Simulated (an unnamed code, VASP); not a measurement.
# One calculation of RbCl, two programs

Contents of INCAR:

```
ALGO     = Normal         # electronic algorithm
EDIFF    = 1E-6           # SCF threshold, eV
ENCUT    = 500            # plane-wave cutoff, eV
GGA      = PS             # functional
GGA_COMPAT= F            
ISIF     = 2              # what is computed and relaxed
ISMEAR   = -1             # smearing method
LASPH    = T              # aspherical terms in the spheres
LCHARG   = F              # write CHGCAR
LREAL    = F              # projectors in reciprocal space
LWAVE    = F              # write WAVECAR
NBANDS   = 15             # bands
NELM     = 120            # most SCF steps
PREC     = Accurate       # precision mode
SIGMA    = 0.02           # smearing width, eV
```

Contents of KPOINTS:

```
k-points
0
Gamma
  7 7 7
```

Contents of POSCAR:

```
RbCl
1.0
    0.0000000000      3.2956827511      3.2956827511
    3.2956827511      0.0000000000      3.2956827511
    3.2956827511      3.2956827511      0.0000000000
Rb Cl
1 1
Direct
    0.0000000000      0.0000000000      0.0000000000
    0.5000000000      0.5000000000      0.5000000000
```

Input for the unnamed code:

```yaml
crystal:
  lattice:
    - [0.0, 3.2956827511, 3.2956827511]
    - [3.2956827511, 0.0, 3.2956827511]
    - [3.2956827511, 3.2956827511, 0.0]
  atoms:
    - { symbol: Rb, position: [0.0, 0.0, 0.0] }
    - { symbol: Cl, position: [0.5, 0.5, 0.5] }
kpoints:
  mp_grid: { grid: [7, 7, 7] }
  band_path:
    path:
      - [0.0, 0.0, 0.0]
      - [0.5, 0.0, 0.5]
      - [0.625, 0.25, 0.625]
      - [0.375, 0.375, 0.75]
      - [0.0, 0.0, 0.0]
      - [0.5, 0.5, 0.5]
      - [0.5, 0.25, 0.75]
      - [0.5, 0.0, 0.5]
    npoints: 5
scf:
  occupations: { method: fermi_dirac, width: 0.02 }
hamiltonian:
  xc: pbesol
  pseudopotentials: { kind: all_electron, lapw: { basis_error: 0.001 } }
output:
  forces: true
  stress: true
  eigenvalues: true
```

Change from the starting cell: volume scaled by 1.02.

Alike in both runs: task single point; functional PBEsol; k mesh 7 × 7 × 7; occupations fermi-dirac, width 0.02 eV; no spin polarisation.

```csv
,VASP,unnamed code
version,VASP 6.6.1,unnamed code
potentials or method,"VASP PAW PBE potentials, release 64 (Rb_sv, Cl), cutoff 500 eV","all-electron LAPW, scalar-relativistic"
```

|  | VASP | unnamed code | unnamed code less VASP |
| --- | --- | --- | --- |
| gap on the k mesh at the Fermi level (eV) | 4.83 | 4.83 | +0.004 |
| pressure (GPa) | -0.3 | -0.3 | -0.01 |

VASP's potentials were made for PBE, not for PBEsol. The unnamed code ran all-electron here, and VASP with PAW potentials.

Time and hardware:

- unnamed code: 3 s of wall time on 1 thread of an Intel Xeon 6975P-C (Granite Rapids), started by `dft run input.yaml --threads 1 --pin off --max-ram 3072MiB --backend cpu --events-out ev --progress --plain --runs-dir out`.

Each run was timed once on a host shared with other jobs, which can slow it. A run may also have computed things that aren't shown. The unnamed code was a development build.
